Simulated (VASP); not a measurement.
The system is SnSe2.

```
Sn Se
1.0
     1.89501    1.09409    6.02691
    -1.89501    1.09409    6.02691
     0.00000   -2.18817    6.02691
Sn Se
1 2
Direct
  0.99977 0.99977 0.99977
  0.42787 0.42787 0.42787
  0.23902 0.23902 0.23902
```

Base run:

```yaml
Program: VASP 6.6.1
Functional: PBE
Potentials_or_basis: VASP PAW PBE potentials, release 64 (Sn_d, Se)
Cutoff: 500 eV
k_mesh: 6 × 6 × 6
Occupations: methfessel-paxton, width 0.001 eV
Spin: no spin polarisation
```

Its results: band gap on the k mesh zero (bands 13 and 14 overlap by 0.68 eV); pressure 2.8 GPa; largest force 0.341 eV/Å.

Problem. The run is repeated on the same cell with these changes: occupations from methfessel-paxton, width 0.001 eV to fermi-dirac, width 0.02 eV; dispersion from none to D3(BJ). What comes out?

Solution. Band gap on the k mesh zero (bands 13 and 14 overlap by 0.68 eV); pressure 0.3 GPa; largest force 0.337 eV/Å.

Caveats: semilocal functionals underestimate gaps, and a narrow one can read as zero; spin-orbit coupling is left out, which moves the levels of the heavy elements.

Wall times with 3 atoms in the input: PBE+D3(BJ) single point, 68 s; PBE single point, 88 s. They ran on one MPI rank of Intel Xeon 8481C. Launch command: `mpirun -np 1 vasp_std > vasp.out`. The times give a sense of scale, and aren't a controlled comparison. The hosts were shared, so the times are rough.
